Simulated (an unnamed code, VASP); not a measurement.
One calculation of AlBSb2, two programs

File POSCAR:

```
AlBSb2
1.0
    4.0461533425      0.0000000000      0.0000000000
    0.0000000000      4.0461533425      0.0000000000
    0.0000000000      0.0000000000      5.9382875456
B Sb Al
1 2 1
Direct
    0.0000000000      0.0000000000      0.0000000000
    0.0000000000      0.5000000000      0.2148476448
    0.5000000000      0.0000000000      0.7851523552
    0.5000000000      0.5000000000      0.5000000000
```

File INCAR.step1:

```
  PREC = Accurate
  ENCUT = 520
  ISMEAR = -1
  SIGMA = 0.02
  LREAL = False
  LASPH = True
  NELM = 80
  NBANDS = 16
  GGA = PE
  ALGO = Normal
  EDIFF = 1E-4
  LWAVE = True
  LCHARG = False
```

File INCAR.step2:

```
  PREC = Accurate
  ENCUT = 520
  EDIFF = 1E-6
  ISMEAR = -1
  SIGMA = 0.02
  LREAL = False
  LASPH = True
  NELM = 80
  ALGO = Normal
  ISIF = 2
  LWAVE = False
  LCHARG = False
  METAGGA = R2SCAN
  LMIXTAU = True
  NBANDS = 16
  ISTART = 1
```

Contents of KPOINTS:

```
regular mesh
0
Gamma
  6 6 4
```

Input for the unnamed code:

```yaml
crystal:
  lattice:
    - [4.0461533425, 0.0, 0.0]
    - [0.0, 4.0461533425, 0.0]
    - [0.0, 0.0, 5.9382875456]
  atoms:
    - { symbol: B, position: [0.0, 0.0, 0.0] }
    - { symbol: Sb, position: [0.0, 0.5, 0.2148476448] }
    - { symbol: Al, position: [0.5, 0.5, 0.5] }
    - { symbol: Sb, position: [0.5, 0.0, 0.7851523552] }
kpoints:
  mp_grid: { grid: [6, 6, 4] }
hamiltonian:
  xc: r2scan
scf:
  occupations: { method: fermi_dirac, width: 0.02 }
  n_extra_bands: 5
output:
  forces: true
  stress: true
  eigenvalues: true
```

Alike in both runs: task single point; functional r2SCAN; k mesh 6 × 6 × 4; occupations fermi-dirac, width 0.02 eV; no spin polarisation.

|  | VASP | unnamed code |
| --- | --- | --- |
| version | VASP 6.6.1 | unnamed code |
| potentials or method | VASP PAW PBE potentials, release 64 (B, Sb, Al) | plane waves, PAW |
| plane-wave cutoff (eV) | 520 | 500 |
| valence electrons in the cell | 16 | 36 |

|  | VASP | unnamed code | unnamed code less VASP |
| --- | --- | --- | --- |
| pressure (GPa) | -1.8 | -2.0 | -0.23 |
| rms of the force components (eV/Å) | 0.018 | 0.013 | -0.0042 |

VASP's potentials were made for PBE, not for r2SCAN. VASP's potentials hold 16 valence electrons a cell and the unnamed code's 36, so a difference there can come from the potentials and not from the codes.

Neither program's run includes spin-orbit coupling.

How long it took:

|  | unnamed code | VASP |
| --- | --- | --- |
| wall time | 7.3 s | not given |
| run on | 2 threads | 1 core |
| processor | Arm Neoverse V1 | AMD EPYC 9R45 (Zen 5) |
| launch command | `dft run input.yaml --threads 2 --pin off --max-ram 2764MiB --backend cpu --events-out ev --progress --plain --runs-dir out` | `mpirun -np 1 vasp_std > vasp.out` |

Each time is that of a single run on a host shared with other jobs, which can slow it. A run may also have computed things that aren't shown. The unnamed code was a development build. These times show the scale of the cost.
